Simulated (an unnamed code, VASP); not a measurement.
## AlP in VASP and in the unnamed code

The input POSCAR:

```
AlP
1.0
    0.0000000000      2.7550000000      2.7550000000
    2.7550000000      0.0000000000      2.7550000000
    2.7550000000      2.7550000000      0.0000000000
Al P
1 1
Direct
    0.0062869358      0.0062869358      0.0062869358
    0.2500000000      0.2500000000      0.2500000000
```

Contents of INCAR.step1:

```
  PREC = Accurate
  ENCUT = 400
  EDIFF = 1E-5
  ISMEAR = -1
  SIGMA = 0.05
  LREAL = False
  LASPH = True
  NELM = 120
  ALGO = Normal
  ISIF = 2
  LWAVE = True
  LCHARG = False
  NBANDS = 11
  GGA = PE
  GGA_COMPAT = False
```

Contents of INCAR.step2:

```
  PREC = Accurate
  ENCUT = 400
  EDIFF = 1E-6
  ISMEAR = -1
  SIGMA = 0.05
  LREAL = False
  LASPH = True
  NELM = 120
  ALGO = Normal
  ISIF = 2
  LWAVE = False
  LCHARG = False
  GGA = PE
  LHFCALC = True
  HFSCREEN = 0.2079
  PRECFOCK = Normal
  NBANDS = 11
  ISTART = 1
  GGA_COMPAT = False
```

Contents of KPOINTS:

```
Automatic mesh
0
Gamma
  4 4 4
```

Input for the unnamed code:

```yaml
crystal:
  lattice:
    - [0.0, 2.755, 2.755]
    - [2.755, 0.0, 2.755]
    - [2.755, 2.755, 0.0]
  atoms:
    - { symbol: Al, position: [0.0062869358, 0.0062869358, 0.0062869358] }
    - { symbol: P, position: [0.25, 0.25, 0.25] }
kpoints:
  mp_grid: { grid: [4, 4, 4] }
hamiltonian:
  xc: hse06
  pseudopotentials: { kind: paw }
scf:
  occupations: { method: fermi_dirac, width: 0.05 }
  convergence: { dr2_threshold: "1e-10 eV" }
  exx: { energy_threshold: "2e-8 eV" }
output:
  forces: true
  stress: true
  eigenvalues: true
basis:
  ecutwfc: 750
```

Alike in both runs: task single point; functional HSE06; k mesh 4 × 4 × 4; occupations fermi-dirac, width 0.05 eV; no spin polarisation.

|  | VASP | unnamed code |
| --- | --- | --- |
| version | VASP 6.6.1 | unnamed-code development build |
| potentials or method | VASP PAW PBE potentials, release 64 (Al, P), cutoff 400 eV | plane waves, PAW datasets (generated soft set 1) |
| valence electrons in the cell | 8 | 8 |

```tsv
	VASP	unnamed code	unnamed code less VASP
gap on the k mesh at the Fermi level (eV)	2.21	2.21	-0.002
rms of the force components (eV/Å)	0.382	0.385	+0.0024
```

Atom by atom the forces differ by 0.002 eV/Å (rms over components).

The k mesh is coarse, so the values compare programs but aren't converged.

Command: `mpirun -np 1 vasp_std > vasp.out`.
